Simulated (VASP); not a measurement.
# AlAs in VASP: a series of runs, part 2 of 2

VASP 6.6.1. Earlier steps stand in the parts before.

### 3 Single point, PBE+D3(BJ) (layers slid over each other)

Input file INCAR:

```
PREC = Accurate
ENCUT = 400
EDIFF = 1E-6
ISMEAR = 0
SIGMA = 0.05
LREAL = F
LASPH = T
NELM = 120
ALGO = Normal
ISIF = 2
LWAVE = F
LCHARG = F
LDIPOL = T
IDIPOL = 3
DIPOL = 0.5 0.5 0.374
GGA = PE
IVDW = 12
NBANDS = 16
GGA_COMPAT = F
NELMDL = -8
```

Input file KPOINTS:

```
regular mesh
0
Gamma
  9 9 1
```

Input file POSCAR:

```
AlAs
1.0
    4.0381638297      0.0000000000      0.0000000000
   -2.0190819148      3.4971524611      0.0000000000
    0.0000000000      0.0000000000     18.4172773816
Al As
2 2
Direct
    0.3333333333      0.6666666667      0.2692384215
    0.8888888889      1.4444444444      0.5042698326
    0.6666666667      0.3333333333      0.2443357890
    1.2222222222      1.1111111111      0.4793672000
```

Potentials or basis: VASP PAW PBE potentials, release 64 (Al, As).

The run is started by

```bash
> cat potpaw_PBE.64/Al/POTCAR potpaw_PBE.64/As/POTCAR > POTCAR
> mpirun -np 1 vasp_std > vasp.out
```

OUTCAR:

```text
PREC = Accurate
   ENCUT = 400
   EDIFF = 1E-6
   ISMEAR = 0
   LREAL = F
   LASPH = T
   NELM = 120
   ISIF = 2
   GGA = PE
   IVDW = 12
   NELMDL = -8
 IVDW          = 12

 ion  position               nearest neighbor table
   1  0.333  0.667  0.269-   3 2.38   3 2.38   3 2.38
   2  0.889  0.444  0.504-   4 2.38   4 2.38   4 2.38
   3  0.667  0.333  0.244-   1 2.38   1 2.38   1 2.38
   4  0.222  0.111  0.479-   2 2.38   2 2.38   2 2.38

  LATTYP: Found a hexagonal cell.
 ALAT       =     4.0381638297
 C/A-ratio  =     4.5608049000

  Lattice vectors:

 A1 = (   4.0381638297,   0.0000000000,   0.0000000000)
 A2 = (  -2.0190819148,   3.4971524611,   0.0000000000)
 A3 = (   0.0000000000,   0.0000000000,  18.4172773816)

Analysis of symmetry for initial positions (statically):
=====================================================================
 Subroutine PRICEL returns:
 Original cell was already a primitive cell.

 Routine SETGRP: Setting up the symmetry group for a
 hexagonal supercell.

 Subroutine GETGRP returns: Found  2 space group operations
 (whereof  2 operations were pure point group operations)
 out of a pool of 24 trial point group operations.

The static configuration has the point symmetry C_1h.

Analysis of symmetry for dynamics (positions and initial velocities):
=====================================================================
 Subroutine PRICEL returns:
 Original cell was already a primitive cell.

 Routine SETGRP: Setting up the symmetry group for a
 hexagonal supercell.

 Subroutine GETGRP returns: Found  2 space group operations
 (whereof  2 operations were pure point group operations)
 out of a pool of 24 trial point group operations.

The dynamic configuration has the point symmetry C_1h.

 Subroutine INISYM returns: Found  2 space group operations
 (whereof  2 operations are pure point group operations),
 and found     1 'primitive' translations

----------------------------------------------------------------------------------------

                                     Primitive cell

  volume of cell :     260.0902

  direct lattice vectors                    reciprocal lattice vectors
     4.038163830  0.000000000  0.000000000     0.247637303  0.142973464  0.000000000
    -2.019081915  3.497152461  0.000000000     0.000000000  0.285946927  0.000000000
     0.000000000  0.000000000 18.417277382     0.000000000  0.000000000  0.054296842

  length of vectors
     4.038163830  4.038163830 18.417277382     0.285946927  0.285946927  0.054296842

  position of ions in fractional coordinates (direct lattice)
     0.333333333  0.666666667  0.269238421
     0.888888889  0.444444444  0.504269833
     0.666666667  0.333333333  0.244335789
     0.222222222  0.111111111  0.479367200

  ion indices of the primitive-cell ions
   primitive index   ion index
                 1           1
                 2           2
                 3           3
                 4           4

----------------------------------------------------------------------------------------

 KPOINTS: regular mesh

Automatic generation of k-mesh.
[... 27 lines left out ...]
  0.000000  0.222222  0.000000      4.000000
  0.333333 -0.000000  0.000000      2.000000
[... 16 lines left out ...]
 -0.222222 -0.444444  0.000000      4.000000
  0.444444  0.333333  0.000000      4.000000
   k-points           NKPTS =     25   k-points in BZ     NKDIM =     25   number of bands    NBANDS=     16
   number of dos      NEDOS =    301   number of ions     NIONS =      4
   total plane-waves  NPLWV =  94080
   dimension x,y,z NGX =    28 NGY =   28 NGZ =  120
   dimension x,y,z NGXF=    56 NGYF=   56 NGZF=  240
   ions per type =               2   2
   NGX,Y,Z   is equivalent  to a cutoff of  11.53, 11.53, 10.83 a.u.
   NGXF,Y,Z  is equivalent  to a cutoff of  23.05, 23.05, 21.66 a.u.
 SYSTEM =  unknown system
   PREC   = accura    normal or accurate (medium, high low for compatibility)
   ISTART =      0    job   : 0-new  1-cont  2-samecut
   ICHARG =      2    charge: 1-file 2-atom 10-const
   ISPIN  =      1    spin polarized calculation?
   LNONCOLLINEAR =      F non collinear calculations
   LSORBIT =      F    spin-orbit coupling
   LASPH  =      T    aspherical Exc in radial PAW
   ENCUT  =  400.0 eV  29.40 Ry    5.42 a.u.   6.59  6.59 30.03*2*pi/ulx,y,z
   NELM   =    120;   NELMIN=  2; NELMDL= -8     # of ELM steps
   EDIFF  = 0.1E-05   stopping-criterion for ELM
   LREAL  =      F    real-space projection
   EDIFFG = 0.1E-04   stopping-criterion for IOM
   NSW    =      0    number of steps for IOM
   IBRION =     -1    ionic relax: 0-MD 1-quasi-New 2-CG
   NFREE  =      0    steps in history (QN), initial steepest desc. (CG)
   ISIF   =      2    stress and relaxation
   ISYM   =      2    0-nonsym 1-usesym 2-fastsym
   POTIM  = 0.5000    time-step for ionic-motion
   TEBEG  =    0.0;   TEEND  =   0.0 temperature during run
   PSTRESS=    0.0 pullay stress
   NELECT =      16.0000    total number of electrons
   NUPDOWN=      -1.0000    fix difference up-down
   EMIN   =  10.00;   EMAX   =-10.00  energy-range for DOS
   EFERMI =   0.00;   METHOD = LEGACY
   ISMEAR =     0;   SIGMA  =   0.05  broadening in eV -4-tet -1-fermi 0-gaus
   EFERMI_NEDOS =   21; number of points for ismear=-14 and -15
   IALGO  =     38    algorithm
   IMIX   =      4    mixing-type and parameters
     AMIX     =   0.40;   BMIX     =  1.00
     AMIX_MAG =   1.60;   BMIX_MAG =  1.00
  volume/ion in A,a.u.               =      65.02       438.79
  Fermi-wavevector in a.u.,A,eV,Ry     =   0.646259  1.221253  5.682489  0.417651
  Thomas-Fermi vector in A             =   1.714184
   LORBIT       =      0    0 simple, 1 ext, 2 COOP (PROOUT), +10 PAW based schemes
   GGA     = PE    functional components
   LHFCALC =     F    Hartree Fock is set to
   AEXX    =    0.0000 exact exchange contribution
   IVDW    =    12    specifies the selected vdW correction
   LEPSILON=     F    determine dielectric tensor
   LRPA    =     F    only Hartree local field effects (RPA)
 non-spin polarized calculation
 Gauss-broadening in eV      SIGMA  =   0.05
  energy-cutoff  :      400.00
  volume of cell :      260.09
 maximum number of plane-waves:      4789
   NGX = 13   NGY = 13   NGZ = 61

 number of electron      16.0000000 magnetization

 dipolmoment           0.000000      0.000000     -0.119464 electrons x Angstroem

 Free energy of the ion-electron system (eV)
  ---------------------------------------------------
  ext. energy  EPLUGINS =         0.00000000
  ---------------------------------------------------
  free energy    TOTEN  =       -16.77973167 eV

  energy without entropy =      -16.77973167  energy(sigma->0) =      -16.77973167

 E-fermi :  -1.5160     XC(G=0):  -4.1045

 val. band max:       -1.7255015544   @ k =   0.3333   0.3333   0.0000
 cond. band min:      -0.6444130850   @ k =   0.0000   0.0000   0.0000
 fundamental gap:      1.0810884694
 Fermi energy:        -1.5159907046

 k-point     1 :       0.0000    0.0000    0.0000
  band No.  band energies     occupation
      1     -13.3304      2.00000
      2     -12.5894      2.00000
      3      -4.7435      2.00000
      4      -3.5728      2.00000
      5      -2.9826      2.00000
      6      -2.9756      2.00000
[... 433 lines left out ...]
      3      -7.3492      2.00000
      4      -6.6130      2.00000
      5      -5.2862      2.00000
      6      -4.5507      2.00000
[... 8 lines left out ...]
     15       4.2163      0.00000
     16       4.8171      0.00000

 [... further k-points ...]

------------------------ aborting loop because EDIFF is reached ----------------------------------------

 vacuum level on the upper side and lower side of the slab       (xc-potential included)        -0.753         0.724

 Edisp (eV)   -0.69995

 E8    (eV) :    -0.3138

  FORCE on cell =-STRESS in cart. coord.  units (eV):
  Direction    XX          YY          ZZ          XY          YZ          ZX
  --------------------------------------------------------------------------------------
  -------------------------------------------------------------------------------------
  Total       0.05444    -0.02782    -0.54472     0.07124    -0.08090    -0.14012
  in kB       0.33537    -0.17139    -3.35553     0.43887    -0.49833    -0.86313
  external pressure =       -1.06 kB  Pullay stress =        0.00 kB

 VOLUME and BASIS-vectors are now :
 -----------------------------------------------------------------------------
  energy-cutoff  :      400.00
  volume of cell :      260.09
      direct lattice vectors                 reciprocal lattice vectors
     4.038163830  0.000000000  0.000000000     0.247637303  0.142973464  0.000000000
    -2.019081915  3.497152461  0.000000000     0.000000000  0.285946927  0.000000000
     0.000000000  0.000000000 18.417277382     0.000000000  0.000000000  0.054296842

 POSITION                                       TOTAL-FORCE (eV/Angst)
 -----------------------------------------------------------------------------------
     -0.00000      2.33143      4.95864        -0.019504     -0.011261      0.109235
      2.69211      1.55429      9.28728         0.000935      0.000540     -0.046489
      2.01908      1.16572      4.50000         0.049832      0.028771      0.018989
      0.67303      0.38857      8.82864        -0.031262     -0.018049     -0.081735
 -----------------------------------------------------------------------------------
    total drift:                               -0.000100     -0.000058     -0.000000

  FREE ENERGIE OF THE ION-ELECTRON SYSTEM (eV)
  ---------------------------------------------------
  free  energy   TOTEN  =       -17.4796827653 eV

  energy  without entropy=      -17.4796827653  energy(sigma->0) =      -17.47968277

 vacuum level on the upper side and lower side of the slab         2.349         3.880
```

stdout:

```text
POSCAR found type information on POSCAR AlAs
 POSCAR found :  2 types and       4 ions
 scaLAPACK will be used
 LDA part: xc-table for (Slater+PW92), standard interpolation
 POSCAR, INCAR and KPOINTS ok, starting setup
 FFT: planning ... GRIDC
 FFT: planning ... GRID_SOFT
 FFT: planning ... GRID
 WAVECAR not read
 entering main loop
```

Run time: 2.7 min. Hardware: 1 thread of Intel Xeon 8481C, shared host; peak memory 0.32 GiB.

Results:

- Free energy: -17.4797 eV
- Largest force: 0.112 eV/Å
- Band gap on the k mesh: 1.08 eV (least direct gap 1.38 eV)
- Dispersion energy per atom: -0.175 eV

Forces in eV/Å, atoms in the order of the input:
```
Al  -0.020 -0.011  0.109
Al   0.001  0.001 -0.046
As   0.050  0.029  0.019
As  -0.031 -0.018 -0.082
```

Caveat: the cell differs from its parent crystal (layers slid over each other).

### 4 Single point, PBE+D3(BJ) (layers slid over each other)

Input file INCAR:

```
SYSTEM = AlAs
PREC = Accurate ; ENCUT = 400
EDIFF = 1E-6 ; ISMEAR = 0
SIGMA = 0.05 ; LREAL = .False.
LASPH = .True. ; NELM = 120
ALGO = Normal ; ISIF = 2
LWAVE = .False. ; LCHARG = .True.
LDIPOL = .True. ; IDIPOL = 3
DIPOL = 0.5 0.5 0.374 ; GGA = PE
IVDW = 12 ; LELF = .True.
LVHAR = .True. ; LVACPOTAV = .True.
NBANDS = 16 ; GGA_COMPAT = .False.
NELMDL = -8
```

Input file KPOINTS:

```
Automatic mesh
0
Gamma
  9 9 1
  0 0 0
```

Input file POSCAR:

```
AlAs
1.0
    4.0381638297      0.0000000000      0.0000000000
   -2.0190819148      3.4971524611      0.0000000000
    0.0000000000      0.0000000000     18.4172773816
Al As
2 2
Direct
    0.3333333333      0.6666666667      0.2692384215
    0.4444444444      1.2222222222      0.5042698326
    0.6666666667      0.3333333333      0.2443357890
    0.7777777778      0.8888888889      0.4793672000
```

The run is started by

```bash
> cat potpaw_PBE.64/Al/POTCAR potpaw_PBE.64/As/POTCAR > POTCAR
> mpirun -np 1 vasp_std > vasp.out
```

Wall time 2.5 min (1 thread of Intel Xeon 8481C, shared host); peak memory 0.32 GiB.

Results (log left out):

| Item | Value |
| --- | --- |
| Free energy | -17.4933 eV |
| Largest force | 0.135 eV/Å |
| Band gap on the k mesh | 1.07 eV (least direct gap 1.38 eV) |
| Dispersion energy per atom | -0.175 eV |

Forces in eV/Å, atoms in the order of the input:
```
Al   0.026  0.015  0.131
Al   0.015  0.009 -0.059
As  -0.014 -0.008  0.025
As  -0.027 -0.015 -0.097
```

Levels at points of the mesh, in eV from the valence-band top:
| k point | band 5 | band 6 | band 7 | band 8 | band 9 | band 10 | band 11 | band 12 |
| --- | --- | --- | --- | --- | --- | --- | --- | --- |
| (0.00, 0.00, 0.00) | -1.28 | -1.27 | -0.50 | -0.49 | 1.07 | 1.93 | 3.03 | 4.02 |

Caveat: the cell differs from its parent crystal (layers slid over each other).

### 5 Single point, PBE+D3(BJ) (layers slid over each other)

Input file INCAR:

```
PREC     = Accurate       # precision mode
ENCUT    = 400            # plane-wave cutoff, eV
EDIFF    = 1E-6           # SCF threshold, eV
ISMEAR   = 0              # smearing method
SIGMA    = 0.05           # smearing width, eV
LREAL    = False          # projectors in reciprocal space
LASPH    = True           # aspherical terms in the spheres
NELM     = 120            # most SCF steps
ALGO     = Normal         # electronic algorithm
ISIF     = 2              # what is computed and relaxed
LWAVE    = False          # write WAVECAR
LCHARG   = False          # write CHGCAR
LDIPOL   = True         
IDIPOL   = 3            
DIPOL    = 0.5 0.5 0.374
GGA      = PE             # functional
IVDW     = 12             # dispersion correction
NBANDS   = 16             # bands
GGA_COMPAT= False        
NELMDL   = -8
```

Input file KPOINTS:

```
regular mesh
0
Gamma
  9 9 1
```

Input file POSCAR:

```
AlAs
1.0
    4.0381638297      0.0000000000      0.0000000000
   -2.0190819148      3.4971524611      0.0000000000
    0.0000000000      0.0000000000     18.4172773816
Al As
2 2
Direct
    0.3333333333      0.6666666667      0.2692384215
    0.2222222222      1.1111111111      0.5042698326
    0.6666666667      0.3333333333      0.2443357890
    0.5555555556      0.7777777778      0.4793672000
```

The run is started by

```bash
> cat potpaw_PBE.64/Al/POTCAR potpaw_PBE.64/As/POTCAR > POTCAR
> mpirun -np 1 vasp_std > vasp.out
```

Run time: 4.1 min. Hardware: 1 thread of Intel Xeon 8481C, shared host; peak memory 0.31 GiB.

It converged, with:

```yaml
Free_energy: -17.5149 eV
Largest_force: 0.186 eV/Å
Band_gap_on_the_k_mesh: 0.88 eV (least direct gap 1.16 eV)
Dispersion_energy_per_atom: -0.175 eV
```

Forces on the atoms (eV/Å):
```
Al   0.022  0.013  0.185
Al   0.022  0.013 -0.053
As   0.009  0.005  0.016
As  -0.054 -0.031 -0.148
```

Levels at points of the mesh, in eV from the valence-band top:
```
           k point  band 5  band 6  band 7  band 8  band 9  band 10  band 11  band 12
(0.00, 0.00, 0.00)   -1.50   -1.49   -0.51   -0.51    0.88     1.89     2.82     3.82
```

Caveat: the cell differs from its parent crystal (layers slid over each other).

### 6 The runs side by side

```tsv
cell	gap on the mesh (eV)	largest force (eV/Å)
as given, atomic positions A	0.85	0.18
as given, atomic positions B	1.08	0.11
as given, atomic positions C	1.07	0.13
as given, atomic positions D	0.88	0.19
```

Alike in all rows: task single point; level PBE+D3(BJ); potentials or basis VASP PAW PBE potentials, release 64 (Al, As); no spin polarisation; k mesh 9 × 9 × 1; cutoff (eV) 400; smearing gaussian 0.05 eV.

Total energies depend on the potentials used, so only differences within one code and one set of settings carry meaning.
